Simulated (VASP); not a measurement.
# Au (Fm-3m) in VASP: electric field gradients with PBE

Aim: the electric field gradients of Au with PBE.

All numbers are computed with VASP 6.6.1; they aren't measurements. Logs are shortened: lines on timing, memory, paths and dates and some standing lists are left out, and cuts for length are marked.

### 1 The cell of the first run

It takes space group Fm-3m (No. 225, cubic). The conventional cell has a = 4.157 Å, b = 4.157 Å, c = 4.157 Å, α = 90.00°, β = 90.00°, γ = 90.00°. Au (site symmetry m-3m) has 12 Au at 2.94 Å within 3.9 Å.

### 2 Electric field gradients, PBE, non-collinear spin, zero start, spin-orbit coupling

INCAR reads:

```
PREC = Accurate
ENCUT = 400
EDIFF = 1E-8
ISMEAR = -1
SIGMA = 0.03
LREAL = False
LASPH = True
NELM = 200
ALGO = Normal
ISIF = 2
LWAVE = False
LCHARG = False
MAGMOM = 0 0 0
LORBIT = 11
LSORBIT = True
GGA_COMPAT = False
LORBMOM = True
LMAXMIX = 4
GGA = PE
LEFG = True
NBANDS = 22
```

KPOINTS reads:

```
Automatic mesh
0
Gamma
  14 14 14
```

POSCAR reads:

```
Au
1.0
    0.0000000000      2.0782666844      2.0782666844
    2.0782666844      0.0000000000      2.0782666844
    2.0782666844      2.0782666844      0.0000000000
Au
1
Direct
    0.0000000000      0.0000000000      0.0000000000
```

Potentials or basis: VASP PAW PBE potentials, release 64 (Au).

Launch:

```console
$ cat potpaw_PBE.64/Au/POTCAR > POTCAR
$ mpirun -np 1 vasp_ncl > vasp.out
```

OUTCAR:

```text
PREC = Accurate
   ENCUT = 400
   EDIFF = 1E-8
   ISMEAR = -1
   LREAL = False
   LASPH = True
   NELM = 200
   ISIF = 2
   LORBIT = 11
   LSORBIT = True
   GGA = PE

 ion  position               nearest neighbor table
   1  0.000  0.000  0.000-

  LATTYP: Found a face centered cubic cell.
 ALAT       =     4.1565333688

  Lattice vectors:

 A1 = (   0.0000000000,   2.0782666844,   2.0782666844)
 A2 = (   2.0782666844,   0.0000000000,   2.0782666844)
 A3 = (   2.0782666844,   2.0782666844,   0.0000000000)

Analysis of symmetry for initial positions (statically):
=====================================================================
 Subroutine PRICEL returns:
 Original cell was already a primitive cell.

 Routine SETGRP: Setting up the symmetry group for a
 face centered cubic supercell.

 Subroutine GETGRP returns: Found 48 space group operations
 (whereof 48 operations were pure point group operations)
 out of a pool of 48 trial point group operations.

The static configuration has the point symmetry O_h .

Analysis of symmetry for dynamics (positions and initial velocities):
=====================================================================
 Subroutine PRICEL returns:
 Original cell was already a primitive cell.

 Routine SETGRP: Setting up the symmetry group for a
 face centered cubic supercell.

 Subroutine GETGRP returns: Found 48 space group operations
 (whereof 48 operations were pure point group operations)
 out of a pool of 48 trial point group operations.

The dynamic configuration has the point symmetry O_h .

Analysis of structural, dynamic, and magnetic symmetry:
=====================================================================
 Subroutine PRICEL returns:
 Original cell was already a primitive cell.

 Routine SETGRP: Setting up the symmetry group for a
 face centered cubic supercell.

 Subroutine GETGRP returns: Found 48 space group operations
 (whereof 48 operations were pure point group operations)
 out of a pool of 48 trial point group operations.

The overall configuration has the point symmetry O_h .

 Subroutine INISYM returns: Found 48 space group operations
 (whereof 48 operations are pure point group operations),
 and found     1 'primitive' translations

----------------------------------------------------------------------------------------

                                     Primitive cell

  volume of cell :      17.9529

  direct lattice vectors                    reciprocal lattice vectors
     0.000000000  2.078266684  2.078266684    -0.240585101  0.240585101  0.240585101
     2.078266684  0.000000000  2.078266684     0.240585101 -0.240585101  0.240585101
     2.078266684  2.078266684  0.000000000     0.240585101  0.240585101 -0.240585101

  length of vectors
     2.939112931  2.939112931  2.939112931     0.416705618  0.416705618  0.416705618

  position of ions in fractional coordinates (direct lattice)
     0.000000000  0.000000000  0.000000000

  ion indices of the primitive-cell ions
   primitive index   ion index
                 1           1

----------------------------------------------------------------------------------------

 KPOINTS: Automatic mesh

Automatic generation of k-mesh.
 Grid dimensions read from file:
 generate k-points for:   14   14   14

 Generating k-lattice:

  Cartesian coordinates                     Fractional coordinates (reciprocal lattice)
    -0.017184650  0.017184650  0.017184650     0.071428571  0.000000000  0.000000000
     0.017184650 -0.017184650  0.017184650     0.000000000  0.071428571  0.000000000
     0.017184650  0.017184650 -0.017184650     0.000000000  0.000000000  0.071428571

  Length of vectors
     0.029764687  0.029764687  0.029764687

[... 81 lines left out ...]
   IVDW    =     0    specifies the selected vdW correction
   LEPSILON=     F    determine dielectric tensor
   LRPA    =     F    only Hartree local field effects (RPA)
  energy-cutoff  :      400.00
  volume of cell :       17.95
 maximum number of plane-waves:       670
   NGX =  9   NGY =  9   NGZ =  9

 number of electron      11.0000004 magnetization       0.0000000     -0.0000000     -0.0000000

 number of electron      11.0000004 magnetization      -0.0000000      0.0000000      0.0000000

 number of electron      11.0000004 magnetization       0.0000000      0.0000000      0.0000000

 number of electron      11.0000004 magnetization      -0.0000000     -0.0000000     -0.0000000

 Free energy of the ion-electron system (eV)
  ---------------------------------------------------
  ext. energy  EPLUGINS =         0.00000000
  ---------------------------------------------------
  free energy    TOTEN  =        -3.50398462 eV

  energy without entropy =       -3.50340323  energy(sigma->0) =       -3.50369392

 E-fermi :   8.6089     XC(G=0): -12.4167

 val. band max:        8.5334473936   @ k =   0.5000   0.2857   0.1429
 cond. band min:       8.6846953190   @ k =   0.5000   0.3571   0.1429
 fundamental gap:      0.1512479254
 Fermi energy:         8.6089243154

 k-point     1 :       0.0000    0.0000    0.0000
  band No.  band energies     occupation
      1      -0.6910      1.00000
      2      -0.6910      1.00000
      3       3.5526      1.00000
      4       3.5526      1.00000
      5       3.5526      1.00000
      6       3.5526      1.00000
[... 589 lines left out ...]
     21      29.1324      0.00000
     22      29.1324      0.00000

 [... further k-points ...]
[... 5 lines left out ...]
  --------------------------------------------------------------------------------------
  -------------------------------------------------------------------------------------
  Total       -0.1379280     -0.1379280     -0.1379280     -0.0000000     -0.0000000     -0.0000000
  in kB      -12.3091845    -12.3091845    -12.3091845     -0.0000000     -0.0000000     -0.0000000
  external PRESSURE =     -12.3091845 kB  Pullay stress =       0.0000000 kB

 VOLUME and BASIS-vectors are now :
 -----------------------------------------------------------------------------
  energy-cutoff  :      400.00
  volume of cell :       17.95
      direct lattice vectors                 reciprocal lattice vectors
     0.000000000  2.078266684  2.078266684    -0.240585101  0.240585101  0.240585101
     2.078266684  0.000000000  2.078266684     0.240585101 -0.240585101  0.240585101
     2.078266684  2.078266684  0.000000000     0.240585101  0.240585101 -0.240585101

 POSITION                                       TOTAL-FORCE (eV/Angst)
 -----------------------------------------------------------------------------------
      0.00000      0.00000      0.00000        -0.000000     -0.000000     -0.000000
 -----------------------------------------------------------------------------------
    total drift:                                0.000000     -0.000000      0.000000

  FREE ENERGIE OF THE ION-ELECTRON SYSTEM (eV)
  ---------------------------------------------------
  free  energy   TOTEN  =        -3.5039846176 eV

  energy  without entropy=       -3.5034032259  energy(sigma->0) =       -3.50369392

 Electric field gradients (V/A^2)
---------------------------------------------------------------------
 ion       V_xx      V_yy      V_zz      V_xy      V_xz      V_yz
---------------------------------------------------------------------
   1       0.000    -0.000    -0.000     0.000     0.000     0.000
---------------------------------------------------------------------

 Electric field gradients after diagonalization (V/A^2)
 (convention: |V_zz| > |V_xx| > |V_yy|)
----------------------------------------------------------------------
 ion       V_xx      V_yy      V_zz     asymmetry (V_yy - V_xx)/ V_zz
----------------------------------------------------------------------
   1      -0.000    -0.000     0.001       0.000
----------------------------------------------------------------------

           NMR quadrupolar parameters

 Cq : quadrupolar parameter    Cq=e*Q*V_zz/h
 eta: asymmetry parameters     (V_yy - V_xx)/ V_zz
 Q  : nuclear electric quadrupole moment in mb (millibarn)
----------------------------------------------------------------------
 ion       Cq(MHz)       eta       Q (mb)
----------------------------------------------------------------------
   1       0.000       0.000       1.000
----------------------------------------------------------------------

 orbital moment (x)

 # of ion     p       d       tot
 ----------------------------------------
  1         0.000   0.000   0.000
 ----------------------------------------
            0.000   0.000   0.000

 orbital moment (y)

 # of ion     p       d       tot
 ----------------------------------------
  1         0.000  -0.000  -0.000
 ----------------------------------------
            0.000  -0.000  -0.000

 orbital moment (z)

 # of ion     p       d       tot
 ----------------------------------------
  1         0.000   0.000   0.000
 ----------------------------------------
            0.000   0.000   0.000

 Spin-Orbit-Coupling matrix elements

 Ion:    1  E_soc:     -0.5738620
 l=   1
     0.0000000    -0.0241328    -0.0241328
    -0.0241328     0.0000000    -0.0241328
    -0.0241328    -0.0241328     0.0000000
 l=   2
     0.0000000    -0.0156649     0.0000000    -0.0156649    -0.0558460
    -0.0156649     0.0000000    -0.0418845    -0.0156649    -0.0139615
     0.0000000    -0.0418845     0.0000000    -0.0418845     0.0000000
    -0.0156649    -0.0156649    -0.0418845     0.0000000    -0.0139615
    -0.0558460    -0.0139615     0.0000000    -0.0139615     0.0000000
 l=   3
     0.0000000     0.0000000     0.0000000     0.0000000     0.0000000     0.0000000     0.0000000
     0.0000000     0.0000000     0.0000000     0.0000000     0.0000000     0.0000000     0.0000000
     0.0000000     0.0000000     0.0000000     0.0000000     0.0000000     0.0000000     0.0000000
     0.0000000     0.0000000     0.0000000     0.0000000     0.0000000     0.0000000     0.0000000
     0.0000000     0.0000000     0.0000000     0.0000000     0.0000000     0.0000000     0.0000000
     0.0000000     0.0000000     0.0000000     0.0000000     0.0000000     0.0000000     0.0000000
     0.0000000     0.0000000     0.0000000     0.0000000     0.0000000     0.0000000     0.0000000

 total charge

# of ion       s       p       d       tot
------------------------------------------
    1        0.524   0.332   8.735   9.591

 magnetization (x)

# of ion       s       p       d       tot
------------------------------------------
    1       -0.000   0.000  -0.000  -0.000

 magnetization (y)

# of ion       s       p       d       tot
------------------------------------------
    1       -0.000   0.000  -0.000  -0.000

 magnetization (z)

# of ion       s       p       d       tot
------------------------------------------
    1        0.000  -0.000  -0.000  -0.000
```

Wall time 95 s (1 thread of Intel Xeon (Emerald Rapids), shared host); peak memory 0.18 GiB.

What came out:

```
Free energy                                           : -3.5040 eV
Pressure                                              : -1.2 GPa
Net moment                                            : 0.00 μB per cell
Largest electric field gradient by atom               : under 0.05 V/Å² on every atom
Valence electrons inside the program's atomic spheres : Au 9.59
```

Moments on the atoms (μB; x, y, z):
```
Au  0.00 0.00 0.00
```
